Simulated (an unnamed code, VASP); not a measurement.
SiO3 in VASP and in the unnamed code

```
Si O
1.0
     2.55143    0.00000    0.00000
     0.00000    7.23736    0.00000
     0.00000    0.00000    6.28594
Si O
2 6
Cartesian
  0.0000 0.0000 4.6188
  1.2757 3.6187 1.6671
  0.0000 2.4469 1.2346
  0.0000 4.7905 1.2346
  1.2757 6.0656 5.0513
  1.2757 1.1718 5.0513
  1.2757 0.0000 3.2967
  0.0000 3.6187 2.9893
```

Alike in both runs: functional PBE; k mesh 6 × 4 × 4; occupations gaussian, width 0.1 eV; collinear spin.

The unnamed code relaxed the structure, and its values are those at the end. VASP's run is a single point on that final structure, the one shown.

```csv
,VASP,unnamed code
version,VASP 6.6.1,unnamed code
potentials or method,"VASP PAW PBE potentials, release 64 (Si, O)","scalar-relativistic, plane waves, PAW"
plane-wave cutoff (eV),600,420
valence electrons in the cell,44,44
```

```tsv
	VASP	unnamed code	unnamed code less VASP
gap on the k mesh at the Fermi level (eV)	none	none	-
pressure (GPa)	0.3	0.2	-0.08
rms of the force components (eV/Å)	0.025	0.012	-0.0133
net moment per atom (μB)	0.50	0.50	0.000
size of the moment on the site where the two differ most (μB)	0.04	0.02	-0.023
```

Site moments also hang on the region over which each program counts them. A gap of «none» marks a metal or a gap that the smearing closes.

The k mesh is coarse, so the values compare programs but aren't converged.

How long it took:

- unnamed code: 37 s of wall time on 1 thread of an Intel Xeon 6975P-C (Granite Rapids), started by `dft run input.yaml --threads 1 --pin off --max-ram 2560MiB --backend cpu --events-out ev --progress --plain --runs-dir out`.

Each run was timed once on a host shared with other jobs, which can slow it. The unnamed code's time covers its whole relaxation, of 4 steps. The unnamed code was a development build. These times show the scale of the cost.
